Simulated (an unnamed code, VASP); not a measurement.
**Cd in VASP and in the unnamed code**

```
Cd
1.0
     2.97887    0.00000    0.00000
    -1.48944    2.57978    0.00000
     0.00000    0.00000    5.61765
Cd
2
Direct
  0.33333 0.66667 0.25000
  0.66667 0.33333 0.75000
```

Alike in both runs: task relaxation of cell and atoms; functional LDA; k mesh 12 × 12 × 6; occupations fermi-dirac, width 0.1 eV; no spin polarisation.

|  | VASP | unnamed code |
| --- | --- | --- |
| version | VASP 6.6.1 | unnamed code |
| potentials or method | VASP PAW LDA potentials, release 64 (Cd) | plane waves (420 eV) with PAW, scalar-relativistic |
| plane-wave cutoff (eV) | 600 | 420 |
| valence electrons in the cell | 24 | 40 |

|  | VASP | unnamed code | unnamed code less VASP |
| --- | --- | --- | --- |
| relaxed volume (Å³/atom) | 20.42 | 20.28 | -0.142 |
| relaxed length of the cell vector where the two differ most in proportion (Å) | 2.891 | 2.882 | -0.0091 |

The unnamed code warns that its potentials were made for another functional, while VASP's fit it. LDA's correlation is that of Perdew and Zunger in VASP and of Perdew and Wang (1992) in the unnamed code. VASP's potentials hold 24 valence electrons a cell and the unnamed code's 40, so a difference there can come from the potentials and not from the codes.
